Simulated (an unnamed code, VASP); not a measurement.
NbAs: VASP beside the unnamed code

```
CELL_PARAMETERS angstrom
-1.73235 1.67878 5.89605
1.76058 -1.77391 5.85849
1.71165 1.79431 -5.86754
ATOMIC_POSITIONS crystal
Nb 0.98422 0.01174 0.99584
Nb 0.73429 0.26189 0.49603
As 0.40237 0.42984 0.99583
As 0.15246 0.67994 0.49601
```

Alike in both runs: functional PBE; k mesh 6 × 6 × 8; occupations gaussian, width 0.1 eV; no spin polarisation.

The unnamed code relaxed the structure, and its values are those at the end. VASP's run is a single point on that final structure, the one shown.

|  | VASP | unnamed code |
| --- | --- | --- |
| version | VASP 6.6.1 | unnamed code |
| potentials or method | VASP PAW PBE potentials, release 64 (Nb_sv, As) | scalar-relativistic, plane waves, PAW |
| plane-wave cutoff (eV) | 500 | 420 |
| valence electrons in the cell | 36 | 56 |

```csv
,VASP,unnamed code,unnamed code less VASP
gap on the k mesh at the Fermi level (eV),0.14,0.14,+0.004
least direct gap on the mesh (eV),0.14,0.14,+0.004
pressure (GPa),0.0,0.0,0.00
rms of the force components (eV/Å),0.003,0.003,-0.0002
```

The functional is the same, so the differences come from potentials, cutoffs and numerics. VASP's potentials hold 36 valence electrons a cell and the unnamed code's 56, so a difference there can come from the potentials and not from the codes.

How long it took:

- unnamed code: 11 s of wall time on 8 threads of an Intel Xeon 6975P-C (Granite Rapids), started by `dft run input.yaml --threads 8 --pin off --max-ram 20480MiB --backend cpu --events-out ev --progress --plain --runs-dir out`.

Each run was timed once on a host shared with other jobs, which can slow it. The unnamed code's time covers its whole relaxation, of 5 steps. The unnamed code was a development build.
